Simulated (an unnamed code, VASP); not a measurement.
Sr in VASP and in the unnamed code

```
Sr
1.0
     6.82751    0.00000    0.00000
    -3.41376    5.91280    0.00000
     0.00000    0.00000    4.18527
Sr
3
Direct
  0.00000 0.00000 0.00000
  0.33333 0.66667 0.50000
  0.66667 0.33333 0.50000
```

Alike in both runs: task relaxation of cell and atoms; functional PBE; k mesh 6 × 6 × 8; occupations fermi-dirac, width 0.1 eV; no spin polarisation.

```csv
,VASP,unnamed code
version,VASP 6.6.1,unnamed code
potentials or method,"VASP PAW PBE potentials, release 64 (Sr_sv)","plane waves (420 eV) with PAW, scalar-relativistic"
plane-wave cutoff (eV),600,420
valence electrons in the cell,30,30
```

The unnamed code gave:

```
relaxed volume (Å³/atom)                                                      : 55.46
relaxed length of the cell vector where the two differ most in proportion (Å) : 4.092
```

Estimate VASP's values.

relaxed volume (Å³/atom): 55.48; relaxed length of the cell vector where the two differ most in proportion (Å): 4.100.
